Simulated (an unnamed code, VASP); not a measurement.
LuH2: VASP beside the unnamed code

```
Lu H
1.0
     0.00000    2.45363    2.45363
     2.45363    0.00000    2.45363
     2.45363    2.45363    0.00000
Lu H
1 2
Direct
  0.00000 0.00000 0.00000
  0.25000 0.25000 0.25000
  0.75000 0.75000 0.75000
```

Alike in both runs: functional PBEsol; dispersion D3(BJ); k mesh 11 × 11 × 11; occupations gaussian, width 0.1 eV; no spin polarisation.

The unnamed code relaxed the structure, and its values are those at the end. VASP's run is a single point on that final structure, the one shown.

```csv
,VASP,unnamed code
version,VASP 6.6.1,unnamed code
potentials or method,"VASP PAW PBE potentials, release 64 (Lu, H), cutoff 520 eV","plane waves, PAW"
valence electrons in the cell,27,27
```

|  | VASP | unnamed code | unnamed code less VASP |
| --- | --- | --- | --- |
| pressure (GPa) | 0.4 | 0.0 | -0.43 |

VASP's potentials were made for PBE, not for PBEsol.

Spin-orbit coupling is off throughout.
